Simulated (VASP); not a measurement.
# Sn2HgBN3 (P4/mmm) in VASP: single point with PBE

Aim: the single point of Sn2HgBN3 with PBE.

Everything below comes from runs of VASP 6.6.1. Logs are shortened: lines on timing, memory, paths and dates and some standing lists are left out, and cuts for length are marked.

### Step 1. The cell of the first run

Symmetry: P4/mmm, No. 123, tetragonal system. The conventional cell has a = 3.322 Å, b = 3.322 Å, c = 9.767 Å, α = 90.00°, β = 90.00°, γ = 90.00°. Sn (site symmetry 4mm) has 5 N at 2.00 to 2.41 Å within 2.6 Å. Within 2.0 Å of B (site symmetry 4/mmm) lie 2 N at 1.47 Å. Hg (site symmetry 4/mmm) has 2 Sn at 2.89 Å and 4 Hg at 3.32 Å within 3.8 Å. Within 2.0 Å of N (site symmetry 4mm) lie 1 B at 1.47 Å. N (site symmetry 4/mmm) has 2 Sn at 2.00 Å and 4 B at 2.35 Å within 2.6 Å.

The cell was generated, and may not be a known phase.

### Step 2. Single point, PBE

INCAR

```
SYSTEM = Sn2HgBN3
ALGO = Normal ; EDIFF = 1E-6
ENCUT = 520 ; GGA = PE
ISIF = 2 ; ISMEAR = 0
LASPH = .True. ; LCHARG = .False.
LREAL = .False. ; LWAVE = .False.
NBANDS = 38 ; NELM = 100
PREC = Accurate ; SIGMA = 0.15
```

KPOINTS

```
k-points
0
Gamma
  3 3 2
  0 0 0
```

POSCAR

```
Sn2HgBN3
1.0
    3.3218765054      0.0000000000      0.0000000000
    0.0000000000      3.3218765054      0.0000000000
    0.0000000000      0.0000000000      9.7668050277
Sn B Hg N
2 1 1 3
Direct
    0.5000000000      0.5000000000      0.7045780824
    0.5000000000      0.5000000000      0.2954219176
    0.0000000000      0.0000000000      0.5000000000
    0.5000000000      0.5000000000      0.0000000000
    0.0000000000      0.0000000000      0.3490401829
    0.0000000000      0.0000000000      0.6509598171
    0.5000000000      0.5000000000      0.5000000000
```

Potentials or basis: VASP PAW PBE potentials, release 64 (Sn_d, B, Hg, N).

Launch:

```console
$ cat potpaw_PBE.64/Sn_d/POTCAR potpaw_PBE.64/B/POTCAR potpaw_PBE.64/Hg/POTCAR potpaw_PBE.64/N/POTCAR > POTCAR
$ mpirun -np 1 vasp_std > vasp.out
```

OUTCAR:

```text
SYSTEM = Sn2HgBN3
   EDIFF = 1E-6
   ENCUT = 520
   GGA = PE
   ISIF = 2
   ISMEAR = 0
   LASPH = .True.
   LREAL = .False.
   NELM = 100
   PREC = Accurate

 ion  position               nearest neighbor table
   1  0.500  0.500  0.705-   7 2.00   6 2.41   6 2.41   6 2.41   6 2.41   4 2.89
   2  0.500  0.500  0.295-   7 2.00   5 2.41   5 2.41   5 2.41   5 2.41   4 2.89
   3  0.000  0.000  0.500-   5 1.47   6 1.47
   4  0.500  0.500  0.000-   1 2.89   2 2.89
   5  0.000  0.000  0.349-   3 1.47   2 2.41   2 2.41   2 2.41   2 2.41
   6  0.000  0.000  0.651-   3 1.47   1 2.41   1 2.41   1 2.41   1 2.41
   7  0.500  0.500  0.500-   1 2.00   2 2.00

  LATTYP: Found a simple tetragonal cell.
 ALAT       =     3.3218765054
 C/A-ratio  =     2.9401469356

  Lattice vectors:

 A1 = (   3.3218765054,   0.0000000000,   0.0000000000)
 A2 = (   0.0000000000,   3.3218765054,   0.0000000000)
 A3 = (   0.0000000000,   0.0000000000,   9.7668050277)

Analysis of symmetry for initial positions (statically):
=====================================================================
 Subroutine PRICEL returns:
 Original cell was already a primitive cell.

 Routine SETGRP: Setting up the symmetry group for a
 simple tetragonal supercell.

 Subroutine GETGRP returns: Found 16 space group operations
 (whereof 16 operations were pure point group operations)
 out of a pool of 16 trial point group operations.

The static configuration has the point symmetry D_4h.

Analysis of symmetry for dynamics (positions and initial velocities):
=====================================================================
 Subroutine PRICEL returns:
 Original cell was already a primitive cell.

 Routine SETGRP: Setting up the symmetry group for a
 simple tetragonal supercell.

 Subroutine GETGRP returns: Found 16 space group operations
 (whereof 16 operations were pure point group operations)
 out of a pool of 16 trial point group operations.

The dynamic configuration has the point symmetry D_4h.

 Subroutine INISYM returns: Found 16 space group operations
 (whereof 16 operations are pure point group operations),
 and found     1 'primitive' translations

----------------------------------------------------------------------------------------

                                     Primitive cell

  volume of cell :     107.7754

  direct lattice vectors                    reciprocal lattice vectors
     3.321876505  0.000000000  0.000000000     0.301034671  0.000000000  0.000000000
     0.000000000  3.321876505  0.000000000     0.000000000  0.301034671  0.000000000
     0.000000000  0.000000000  9.766805028     0.000000000  0.000000000  0.102387628

  length of vectors
     3.321876505  3.321876505  9.766805028     0.301034671  0.301034671  0.102387628

  position of ions in fractional coordinates (direct lattice)
     0.500000000  0.500000000  0.704578082
     0.500000000  0.500000000  0.295421918
     0.000000000  0.000000000  0.500000000
     0.500000000  0.500000000  0.000000000
     0.000000000  0.000000000  0.349040183
     0.000000000  0.000000000  0.650959817
     0.500000000  0.500000000  0.500000000

  ion indices of the primitive-cell ions
   primitive index   ion index
                 1           1
                 2           2
                 3           3
                 4           4
                 5           5
                 6           6
                 7           7

----------------------------------------------------------------------------------------

 KPOINTS: k-points

Automatic generation of k-mesh.
 Grid dimensions read from file:
 generate k-points for:    3    3    2

 Generating k-lattice:

  Cartesian coordinates                     Fractional coordinates (reciprocal lattice)
     0.100344890  0.000000000  0.000000000     0.333333333  0.000000000  0.000000000
     0.000000000  0.100344890  0.000000000     0.000000000  0.333333333  0.000000000
     0.000000000  0.000000000  0.051193814     0.000000000  0.000000000  0.500000000

  Length of vectors
     0.100344890  0.100344890  0.051193814

  Shift w.r.t. Gamma in fractional coordinates (k-lattice)
     0.000000000  0.000000000  0.000000000

 Subroutine IBZKPT returns following result:
 ===========================================

 Found      6 irreducible k-points:

 Following reciprocal coordinates:
            Coordinates               Weight
  0.000000  0.000000  0.000000      1.000000
  0.333333  0.000000  0.000000      4.000000
  0.333333  0.333333  0.000000      4.000000
  0.000000  0.000000  0.500000      1.000000
  0.333333  0.000000  0.500000      4.000000
  0.333333  0.333333  0.500000      4.000000
   k-points           NKPTS =      6   k-points in BZ     NKDIM =      6   number of bands    NBANDS=     38
   number of dos      NEDOS =    301   number of ions     NIONS =      7
   total plane-waves  NPLWV =  62720
   dimension x,y,z NGX =    28 NGY =   28 NGZ =   80
   dimension x,y,z NGXF=    56 NGYF=   56 NGZF=  160
   ions per type =               2   1   1   3
   NGX,Y,Z   is equivalent  to a cutoff of  14.01, 14.01, 13.62 a.u.
   NGXF,Y,Z  is equivalent  to a cutoff of  28.03, 28.03, 27.23 a.u.
 SYSTEM =  Sn2HgBN3
   PREC   = accura    normal or accurate (medium, high low for compatibility)
   ISTART =      0    job   : 0-new  1-cont  2-samecut
   ICHARG =      2    charge: 1-file 2-atom 10-const
   ISPIN  =      1    spin polarized calculation?
   LNONCOLLINEAR =      F non collinear calculations
   LSORBIT =      F    spin-orbit coupling
   LASPH  =      T    aspherical Exc in radial PAW
   ENCUT  =  520.0 eV  38.22 Ry    6.18 a.u.   6.18  6.18 18.16*2*pi/ulx,y,z
   NELM   =    100;   NELMIN=  2; NELMDL= -5     # of ELM steps
   EDIFF  = 0.1E-05   stopping-criterion for ELM
   LREAL  =      F    real-space projection
   EDIFFG = 0.1E-04   stopping-criterion for IOM
   NSW    =      0    number of steps for IOM
   IBRION =     -1    ionic relax: 0-MD 1-quasi-New 2-CG
   NFREE  =      0    steps in history (QN), initial steepest desc. (CG)
   ISIF   =      2    stress and relaxation
   ISYM   =      2    0-nonsym 1-usesym 2-fastsym
   POTIM  = 0.5000    time-step for ionic-motion
   TEBEG  =    0.0;   TEEND  =   0.0 temperature during run
   PSTRESS=    0.0 pullay stress
   NELECT =      58.0000    total number of electrons
   NUPDOWN=      -1.0000    fix difference up-down
   EMIN   =  10.00;   EMAX   =-10.00  energy-range for DOS
   EFERMI =   0.00;   METHOD = LEGACY
   ISMEAR =     0;   SIGMA  =   0.15  broadening in eV -4-tet -1-fermi 0-gaus
   EFERMI_NEDOS =   21; number of points for ismear=-14 and -15
   IALGO  =     38    algorithm
   IMIX   =      4    mixing-type and parameters
     AMIX     =   0.40;   BMIX     =  1.00
     AMIX_MAG =   1.60;   BMIX_MAG =  1.00
  volume/ion in A,a.u.               =      15.40       103.90
  Fermi-wavevector in a.u.,A,eV,Ry     =   1.331612  2.516382 24.125718  1.773190
  Thomas-Fermi vector in A             =   2.460610
   LORBIT       =      0    0 simple, 1 ext, 2 COOP (PROOUT), +10 PAW based schemes
   GGA     = PE    functional components
   LHFCALC =     F    Hartree Fock is set to
   AEXX    =    0.0000 exact exchange contribution
   IVDW    =     0    specifies the selected vdW correction
   LEPSILON=     F    determine dielectric tensor
   LRPA    =     F    only Hartree local field effects (RPA)
 non-spin polarized calculation
 Gauss-broadening in eV      SIGMA  =   0.15
  energy-cutoff  :      520.00
  volume of cell :      107.78
 maximum number of plane-waves:      2932
 NGX is ok and might be reduce to    28

 number of electron      58.0000005 magnetization

 Free energy of the ion-electron system (eV)
  ---------------------------------------------------
  ext. energy  EPLUGINS =         0.00000000
  ---------------------------------------------------
  free energy    TOTEN  =       -36.34236595 eV

  energy without entropy =      -36.30864208  energy(sigma->0) =      -36.32550401

 E-fermi :   6.2115     XC(G=0): -10.6446

 val. band max:        6.2092417752   @ k =   0.0000   0.0000   0.0000
 cond. band min:       6.2119732473   @ k =   0.0000   0.0000   0.5000
 fundamental gap:      0.0027314721
 Fermi energy:         6.2115432314

 k-point     1 :       0.0000    0.0000    0.0000
  band No.  band energies     occupation
      1     -15.4961      2.00000
      2     -15.4542      2.00000
      3     -15.4534      2.00000
      4     -15.3974      2.00000
      5     -15.2498      2.00000
      6     -15.2494      2.00000
[... 30 lines left out ...]
     37      13.8707      0.00000
     38      13.9636      0.00000

 k-point     2 :       0.3333    0.0000    0.0000
  band No.  band energies     occupation
      1     -15.4687      2.00000
      2     -15.4075      2.00000
      3     -15.3436      2.00000
      4     -15.3091      2.00000
      5     -15.3082      2.00000
      6     -15.2953      2.00000
[... 30 lines left out ...]
     37      12.8574      0.00000
     38      13.3258      0.00000

 k-point     3 :       0.3333    0.3333    0.0000
  band No.  band energies     occupation
      1     -15.4345      2.00000
      2     -15.4288      2.00000
      3     -15.4053      2.00000
      4     -15.2938      2.00000
      5     -15.2682      2.00000
      6     -15.2673      2.00000
[... 30 lines left out ...]
     37      12.6688      0.00000
     38      12.7257      0.00000

 k-point     4 :       0.0000    0.0000    0.5000
  band No.  band energies     occupation
      1     -15.4907      2.00000
      2     -15.4541      2.00000
      3     -15.4534      2.00000
      4     -15.4030      2.00000
      5     -15.2498      2.00000
      6     -15.2494      2.00000
[... 30 lines left out ...]
     37      12.9842      0.00000
     38      13.5361      0.00000

 k-point     5 :       0.3333    0.0000    0.5000
  band No.  band energies     occupation
      1     -15.4642      2.00000
      2     -15.4095      2.00000
      3     -15.3423      2.00000
      4     -15.3091      2.00000
      5     -15.3082      2.00000
      6     -15.2991      2.00000
[... 30 lines left out ...]
     37      12.4959      0.00000
     38      14.1223      0.00000

 k-point     6 :       0.3333    0.3333    0.5000
  band No.  band energies     occupation
      1     -15.4342      2.00000
      2     -15.4289      2.00000
      3     -15.3998      2.00000
      4     -15.2998      2.00000
      5     -15.2682      2.00000
      6     -15.2673      2.00000
[... 30 lines left out ...]
     37      12.3783      0.00000
     38      13.0223      0.00000

------------------------ aborting loop because EDIFF is reached ----------------------------------------

  FORCE on cell =-STRESS in cart. coord.  units (eV):
  Direction    XX          YY          ZZ          XY          YZ          ZX
  --------------------------------------------------------------------------------------
  -------------------------------------------------------------------------------------
  Total       -0.3591983     -0.3591983      0.5140983      0.0000000     -0.0000000      0.0000000
  in kB       -5.3398039     -5.3398039      7.6425322      0.0000000     -0.0000000      0.0000000
  external PRESSURE =      -1.0123585 kB  Pullay stress =       0.0000000 kB

 VOLUME and BASIS-vectors are now :
 -----------------------------------------------------------------------------
  energy-cutoff  :      520.00
  volume of cell :      107.78
      direct lattice vectors                 reciprocal lattice vectors
     3.321876505  0.000000000  0.000000000     0.301034671  0.000000000  0.000000000
     0.000000000  3.321876505  0.000000000     0.000000000  0.301034671  0.000000000
     0.000000000  0.000000000  9.766805028     0.000000000  0.000000000  0.102387628

 POSITION                                       TOTAL-FORCE (eV/Angst)
 -----------------------------------------------------------------------------------
      1.66094      1.66094      6.88148         0.000000     -0.000000      0.037155
      1.66094      1.66094      2.88533        -0.000000     -0.000000     -0.037155
      0.00000      0.00000      4.88340         0.000000      0.000000     -0.000000
      1.66094      1.66094      0.00000         0.000000      0.000000     -0.000000
      0.00000      0.00000      3.40901         0.000000      0.000000     -0.002338
      0.00000      0.00000      6.35780         0.000000      0.000000      0.002338
      1.66094      1.66094      4.88340         0.000000      0.000000     -0.000000
 -----------------------------------------------------------------------------------
    total drift:                                0.000000      0.000000      0.000000

  FREE ENERGIE OF THE ION-ELECTRON SYSTEM (eV)
  ---------------------------------------------------
  free  energy   TOTEN  =       -36.3423659506 eV

  energy  without entropy=      -36.3086420781  energy(sigma->0) =      -36.32550401
```

Run time: 38 s. Hardware: 1 thread of Intel Xeon Platinum 8488C (Sapphire Rapids), shared host; peak memory 0.25 GiB.

What came out:

```yaml
Free_energy: -36.3424 eV
Pressure: -0.1 GPa
Largest_force: 0.037 eV/Å
Band_gap_on_the_k_mesh: zero (filled and empty bands overlap)
```

Forces in eV/Å, atoms in the order of the input:
```
Sn   0.000  0.000  0.037
Sn   0.000  0.000 -0.037
B    0.000  0.000  0.000
Hg   0.000  0.000  0.000
N    0.000  0.000 -0.002
N    0.000  0.000  0.002
N    0.000  0.000  0.000
```

Stress tensor (GPa, compression positive):
```
-0.53  0.00  0.00
 0.00 -0.53  0.00
 0.00  0.00  0.76
```

Caveat: the k points lie up to 0.63 Å⁻¹ apart; spin-orbit coupling is left out, which moves the levels of the heavy elements.
